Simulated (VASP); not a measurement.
BeCdO2, 4 atoms in the cell. The structure is tetragonal, space group P-4m2 (No. 115). The conventional cell has a = 2.964 Å, b = 2.964 Å, c = 4.816 Å, α = 90.00°, β = 90.00°, γ = 90.00°. Within 2.3 Å of Be (site symmetry -4m2) lie 4 O at 1.70 Å. Within 2.3 Å of O (site symmetry 2mm) lie 2 Be at 1.70 Å and 2 Cd at 2.16 Å. Cd (site symmetry -4m2) has 4 O at 2.16 Å and 4 Cd at 2.96 Å within 3.0 Å.  This cell differs from its parent crystal: biaxial xy strain -0.6%.

| Quantity | Value |
| --- | --- |
| Program | VASP 6.6.1 |
| Task | single point |
| Functional | PBE |
| Potentials or basis | VASP PAW PBE potentials, release 64 (Be, O, Cd) |
| Cutoff | 600 eV |
| k mesh | 8 × 8 × 6 |
| Occupations | fermi-dirac, width 0.02 eV |
| Spin | no spin polarisation |
| Dipole correction | no |
| Further INCAR settings | ALGO = Normal; EDIFF = 1e-06; NBANDS = 21 |

Potentials or basis: VASP PAW PBE potentials, release 64 (Be, O, Cd).

Run with:

```console
$ cat potpaw_PBE.64/Be/POTCAR potpaw_PBE.64/O/POTCAR potpaw_PBE.64/Cd/POTCAR > POTCAR
$ mpirun -np 1 vasp_std > vasp.out
```

Hardware: 1 thread of Intel(R) Xeon(R) Processor (Emerald Rapids), on a shared host.

Problem. Estimate the wall time of this run.

Solution. Run time: 57 s on 1 thread of Intel(R) Xeon(R) Processor (Emerald Rapids), on a shared host, peak memory 0.21 GiB. Counts: scf iterations 15, k points 60.
